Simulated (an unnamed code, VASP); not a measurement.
**Li in VASP and in the unnamed code**

```
CELL_PARAMETERS angstrom
3.09891 0.00000 0.00000
-1.54945 2.68373 0.00000
0.00000 0.00000 10.09842
ATOMIC_POSITIONS crystal
Li 0.00000 0.00000 0.00000
Li 0.00000 0.00000 0.50000
Li 0.33333 0.66667 0.25000
Li 0.66667 0.33333 0.75000
```

Alike in both runs: functional r2SCAN; k mesh 12 × 12 × 3; occupations fermi-dirac, width 0.1 eV; no spin polarisation.

The unnamed code relaxed the structure, and its values are those at the end. VASP's run is a single point on that final structure, the one shown.

|  | VASP | unnamed code |
| --- | --- | --- |
| version | VASP 6.6.1 | unnamed code |
| potentials or method | VASP PAW PBE potentials, release 64 (Li_sv) | plane waves (500 eV) with PAW, scalar-relativistic |
| plane-wave cutoff (eV) | 830 | 500 |
| valence electrons in the cell | 12 | 12 |

VASP gave:

| Quantity | Value |
| --- | --- |
| pressure (GPa) | -0.2 |

**Question.** Which values does the unnamed code return?

**Answer.** Pressure (GPa): 0.0.

VASP's potentials were made for PBE, not for r2SCAN.

Cost of the runs:

- unnamed code: 17 s of wall time on 1 thread of an Intel Xeon Platinum 8259CL (Skylake/Cascade Lake), started by `dft run input.yaml --threads 1 --pin off --max-ram 3584MiB --backend cpu --events-out ev --progress --plain --runs-dir out`.

Each run was timed once on a shared host, so it is rough. The unnamed code's time covers its whole relaxation, of 4 steps. The unnamed code was a development build. These times show the scale of the cost.
